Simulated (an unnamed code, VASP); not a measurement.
## One calculation of Bi3B, two programs

```
B Bi
1.0
     6.60565    0.00000    0.00000
    -3.30283    5.72066    0.00000
     0.00000    0.00000    5.30205
B Bi
2 6
Direct
  0.33333 0.66667 0.25000
  0.66667 0.33333 0.75000
  0.83300 0.66600 0.25000
  0.16700 0.83300 0.75000
  0.33400 0.16700 0.25000
  0.16700 0.33400 0.75000
  0.83300 0.16700 0.25000
  0.66600 0.83300 0.75000
```

Alike in both runs: task relaxation of cell and atoms; functional PBE; k mesh 3 × 3 × 4; occupations gaussian, width 0.1 eV; no spin polarisation.

|  | VASP | unnamed code |
| --- | --- | --- |
| version | VASP 6.6.1 | unnamed code |
| potentials or method | VASP PAW PBE potentials, release 64 (B, Bi_d) | scalar-relativistic, plane waves, PAW |
| plane-wave cutoff (eV) | 600 | 420 |
| valence electrons in the cell | 96 | 96 |

```csv
,VASP,unnamed code,unnamed code less VASP
"gap on the k mesh at the Fermi level, each at its own relaxed structure (eV)",none,none,-
relaxed volume (Å³/atom),28.84,29.11,+0.273
relaxed length of the cell vector where the two differ most in proportion (Å),8.655,8.687,+0.0317
```

A gap of «none» marks a metal or a gap that the smearing closes.

The k mesh is coarse, so the values compare programs but aren't converged. Neither program's run includes spin-orbit coupling. Noted on VASP's run: the volume moved by over 15 %.

Time and hardware:

|  | VASP | unnamed code |
| --- | --- | --- |
| wall time | not given | 109 s |
| run on | 1 core | 1 thread |
| processor | AMD EPYC 9R45 (Zen 5) | Arm Neoverse V2 |
| launch command | `mpirun -np 1 vasp_std > vasp.out` | `dft run input.yaml --threads 1 --pin off --max-ram 2560MiB --backend cpu --events-out ev --progress --plain --runs-dir out` |

Each run was timed once on a shared host, so it is rough. The unnamed code's time covers its whole relaxation, of 18 steps. The unnamed code was a development build.
